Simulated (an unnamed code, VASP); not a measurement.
# Two plane-wave programs on Sn3As

```
Sn As
1.0
     4.67633    0.00000    0.00000
     0.00000    4.67633    0.00000
     0.00000    0.00000    4.67633
Sn As
3 1
Direct
  0.50000 0.00000 0.50000
  0.00000 0.50000 0.50000
  0.50000 0.50000 0.00000
  0.00000 0.00000 0.00000
```

Change from the starting cell: species swapped into the Pt3Pb type (Pm-3m, No. 221).

Alike in both runs: functional PBE; k mesh 4 × 4 × 4; occupations gaussian, width 0.1 eV; no spin polarisation.

The unnamed code relaxed the structure, and its values are those at the end. VASP's run is a single point on that final structure, the one shown.

|  | VASP | unnamed code |
| --- | --- | --- |
| version | VASP 6.6.1 | unnamed code |
| potentials or method | VASP PAW PBE potentials, release 64 (Sn_d, As) | scalar-relativistic, plane waves, PAW |
| plane-wave cutoff (eV) | 520 | 420 |
| valence electrons in the cell | 47 | 57 |

|  | VASP | unnamed code | unnamed code less VASP |
| --- | --- | --- | --- |
| gap on the k mesh at the Fermi level (eV) | none | none | - |
| pressure (GPa) | 0.0 | 0.1 | +0.02 |

A gap of «none» marks a metal or a gap that the smearing closes. The functional is the same, so the differences come from potentials, cutoffs and numerics. VASP's potentials hold 47 valence electrons a cell and the unnamed code's 57, so a difference there can come from the potentials and not from the codes.

Cost of the runs:

- unnamed code: 16 s of wall time on 1 thread of an Intel Xeon Platinum 8259CL (Skylake/Cascade Lake), started by `dft run input.yaml --threads 1 --pin off --max-ram 2560MiB --backend cpu --events-out ev --progress --plain --runs-dir out`.

Each time is that of a single run on a shared host, so it is rough. The unnamed code's time covers its whole relaxation, of 5 steps. The unnamed code was a development build. These times show the scale of the cost.
